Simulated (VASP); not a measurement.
Write the native input for VASP 6.6.1 that does the following.

```yaml
Task: single point
Functional: PBE
Potentials_or_basis: VASP PAW PBE potentials, release 64 (Ir, O)
Cutoff: 520 eV
k_mesh: 18 × 18 × 8
Occupations: gaussian, width 0.1 eV
Spin: no spin polarisation
Dipole_correction: no
Further_INCAR_settings: ALGO = Normal; EDIFF = 1e-06; NBANDS = 19
```

The structure of Ir2O lies in POSCAR:

```
Ir2O
1.0
    2.7675896598      0.0000000000      0.0000000000
   -1.3837948299      2.3968029527      0.0000000000
    0.0000000000      0.0000000000      5.5169069022
Ir O
2 1
Direct
    0.6666666667      0.3333333333      0.3125357516
    0.3333333333      0.6666666667      0.6874642484
    0.0000000000      0.0000000000      0.0000000000
```

The input as run:

INCAR

```
SYSTEM = Ir2O
  ALGO = Normal
  EDIFF = 1E-6
  ENCUT = 520
  GGA = PE
  ISIF = 2
  ISMEAR = 0
  LASPH = .TRUE.
  LCHARG = .FALSE.
  LREAL = .FALSE.
  LWAVE = .FALSE.
  NBANDS = 19
  NELM = 100
  PREC = Accurate
  SIGMA = 0.1
```

KPOINTS

```
k-points
0
G
  18 18 8
  0 0 0
```

Potentials or basis: VASP PAW PBE potentials, release 64 (Ir, O).

The run is started by

```sh
$ cat potpaw_PBE.64/Ir/POTCAR potpaw_PBE.64/O/POTCAR > POTCAR
$ mpirun -np 1 vasp_std > vasp.out
```

It gave:

| Item | Value |
| --- | --- |
| Pressure | 0.6 GPa |
| Largest force | 0.089 eV/Å |
| Band gap on the k mesh | zero (bands 12 and 13 overlap by 2.27 eV) |

Caveat: spin-orbit coupling is left out, which moves the levels of the heavy elements.

Run time: 70 s on 1 thread of Intel(R) Xeon(R) 6975P-C (Granite Rapids), on a shared host, peak memory 0.3 GiB.
